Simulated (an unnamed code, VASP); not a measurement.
# Ir: VASP beside the unnamed code

```xyz
1
Lattice="0.0000 1.9250 1.9250 1.9250 0.0000 1.9250 1.9250 1.9250 0.0000" Properties=species:S:1:pos:R:3 pbc="T T T"
Ir    0.0000    0.0000    0.0000
```

Alike in both runs: task relaxation of cell and atoms; functional LDA; k mesh 12 × 12 × 12; occupations gaussian, width 0.1 eV; no spin polarisation.

|  | VASP | unnamed code |
| --- | --- | --- |
| version | VASP 6.6.1 | unnamed code |
| potentials or method | VASP PAW LDA potentials, release 64 (Ir_sv_GW) | scalar-relativistic, plane waves, PAW |
| plane-wave cutoff (eV) | 560 | 420 |
| valence electrons in the cell | 17 | 17 |

|  | VASP | unnamed code | unnamed code less VASP |
| --- | --- | --- | --- |
| gap on the k mesh at the Fermi level, each at its own relaxed structure (eV) | none | none | - |
| relaxed volume (Å³/atom) | 13.82 | 13.82 | +0.004 |
| relaxed length of the cell vector where the two differ most in proportion (Å) | 2.694 | 2.694 | +0.0002 |

LDA's correlation is that of Perdew and Zunger in VASP and of Perdew and Wang (1992) in the unnamed code. A gap of «none» marks a metal or a gap that the smearing closes.

Neither program's run includes spin-orbit coupling.

Time and hardware:

|  | VASP | unnamed code |
| --- | --- | --- |
| wall time | not given | 3.2 s |
| run on | 1 core | 2 threads |
| processor | AMD EPYC 7R43 (Zen 3) | Intel Xeon at 2.3 GHz |
| launch command | `mpirun -np 1 vasp_std > vasp.out` | `dft run input.yaml --threads 2 --pin off --max-ram 8192MiB --backend cpu --events-out ev --progress --plain --runs-dir out` |

Each run was timed once on a host shared with other jobs, which can slow it. The unnamed code's time covers its whole relaxation, of 5 steps. The unnamed code was a development build. These times show the scale of the cost.
